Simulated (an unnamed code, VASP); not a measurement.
# One calculation of Ba3B2, two programs

```
Ba B
1.0
     4.75499    0.00000    0.00000
    -2.37750    4.11794    0.00000
     0.00000    0.00000    5.89783
Ba B
3 2
Direct
  0.66667 0.33333 0.24227
  0.66667 0.33333 0.75773
  0.00000 0.00000 0.50000
  0.00000 0.00000 0.00000
  0.33333 0.66667 0.50000
```

Change from the starting cell: species swapped into the Co3Ge2 type (P-6m2, No. 187).

Alike in both runs: task single point; functional PBE; k mesh 6 × 6 × 4; occupations gaussian, width 0.1 eV; no spin polarisation.

```csv
,VASP,unnamed code
version,VASP 6.6.1,unnamed code
potentials or method,"VASP PAW PBE potentials, release 64 (Ba_sv, B)","scalar-relativistic, plane waves, PAW"
plane-wave cutoff (eV),520,420
valence electrons in the cell,36,36
```

```csv
,VASP,unnamed code,unnamed code less VASP
gap on the k mesh at the Fermi level (eV),none,none,-
pressure (GPa),17.3,13.7,-3.51
"traceless stress, the component that is largest in VASP (GPa)",11.98,11.07,-0.907
rms of the force components (eV/Å),0.223,0.137,-0.0865
```

Atom by atom the forces differ by 0.086 eV/Å (rms over components). A gap of «none» marks a metal or a gap that the smearing closes. With one functional, cell and mesh, what is left measures potentials, basis and numerics.

Spin-orbit coupling is off throughout.

Run times:

|  | VASP | unnamed code |
| --- | --- | --- |
| wall time | not given | 6 s |
| run on | 1 core | 1 thread |
| processor | Intel Xeon 6975P-C (Granite Rapids) | Arm Neoverse V2 |
| launch command | `mpirun -np 1 vasp_std > vasp.out` | `dft run input.yaml --threads 1 --pin off --max-ram 2560MiB --backend cpu --events-out ev --progress --plain --runs-dir out` |

Each time is that of a single run on a host shared with other jobs, which can slow it. A time includes anything else that the run computed. The unnamed code was a development build.
